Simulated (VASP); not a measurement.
NiO: relaxation of shape and atoms at fixed volume with PBE

The system is NiO.

```
Ni O
1.0
     1.48987    0.86018    2.43293
    -1.48987    0.86018    2.43293
     0.00000   -1.72035    2.43293
Ni O
1 1
Direct
  0.00000 0.00000 0.00000
  0.50000 0.50000 0.50000
```

```yaml
Program: VASP 6.6.1
Task: relaxation of shape and atoms at fixed volume
Functional: PBE
Potentials_or_basis: VASP PAW PBE potentials, release 64 (Ni, O)
Cutoff: 600 eV
k_mesh: 14 × 14 × 14
Occupations: gaussian, width 0.05 eV
Spin: no spin polarisation
Dipole_correction: no
Further_INCAR_settings: ALGO = Normal; EDIFF = 1e-06; IBRION = 2; EDIFFG = -0.01; NSW = 60; ISIF = 4
```

```
Pressure after relaxing : -7.3 GPa
Band gap on the k mesh  : zero (bands 8 and 9 overlap by 2.71 eV)
```

Final structure:
```cif
data_structure
_symmetry_space_group_name_H-M 'P 1'
_symmetry_Int_Tables_number 1
_cell_length_a 2.9797
_cell_length_b 2.9797
_cell_length_c 2.9797
_cell_angle_alpha 60.000
_cell_angle_beta 60.000
_cell_angle_gamma 60.000
_cell_volume 18.71
loop_
_atom_site_label
_atom_site_type_symbol
_atom_site_fract_x
_atom_site_fract_y
_atom_site_fract_z
_atom_site_occupancy
Ni1 Ni 0.00000 0.00000 0.00000 1
O1 O 0.50000 0.50000 0.50000 1
```

Levels at points of the mesh, in eV from the Fermi level:
```tsv
k point	band 6	band 7	band 8	band 9	band 10	band 11
(0.00, 0.00, 0.00)	-1.73	-1.73	-1.43	-1.43	1.56	17.82
(0.50, 0.00, 0.00)	-0.95	-0.60	1.28	1.28	5.67	9.87
(0.50, 0.50, 0.00)	-1.06	-0.70	-0.70	-0.59	6.33	10.44
```

Run time: 8.7 s on 1 thread of Intel(R) Xeon(R) 6975P-C (Granite Rapids) (shared host), peak memory 0.16 GiB.

Caveat: the relaxation stopped at its first step, so nothing moved; the run has no spin polarisation; semilocal functionals often make such compounds metallic where correlation or magnetic order opens a gap, which also shifts bond lengths. Spin polarisation is off, so any magnetic state and its effect on volume and gap are missing.
